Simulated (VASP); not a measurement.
A run of VASP 6.6.1:

INCAR

```
SYSTEM = HfMg3
PREC = Accurate ; ENCUT = 520
EDIFF = 1E-6 ; ISMEAR = 0
SIGMA = 0.05 ; LREAL = .False.
LASPH = .True. ; NELM = 80
ALGO = Fast ; ISIF = 2
LWAVE = .False. ; LCHARG = .False.
GGA = PE ; NBANDS = 16
```

Contents of KPOINTS:

```
regular mesh
0
Gamma
  8 8 8
  0 0 0
```

The input POSCAR:

```
HfMg3
1.0
    4.3709072429      0.0085697994     -0.0048602075
    0.0085697994      4.3367510413      0.0573338440
   -0.0048602075      0.0573338440      4.5091943928
Hf Mg
1 3
Direct
   -0.0015697490      0.0007246261      0.0014344627
    0.0086546382      0.4867682374      0.4984942213
    0.5025507433      0.5047162962      0.0075277463
    0.4903643675      0.0077908403      0.4925435697
```

Potentials or basis: VASP PAW PBE potentials, release 64 (Hf_pv, Mg).

Launch:

```bash
$ cat potpaw_PBE.64/Hf_pv/POTCAR potpaw_PBE.64/Mg/POTCAR > POTCAR
$ mpirun -np 1 vasp_std > vasp.out
```

Hardware: 1 thread of Intel(R) Xeon(R) Platinum 8124M CPU @ 3.00GHz (Skylake/Cascade Lake), with other jobs on the host.

Q: How long does it take, and how much memory?

A: It took 3.6 min on 1 thread of Intel(R) Xeon(R) Platinum 8124M CPU @ 3.00GHz (Skylake/Cascade Lake), on a shared host, peak memory 0.49 GiB. Counts: scf iterations 14, k points 260.
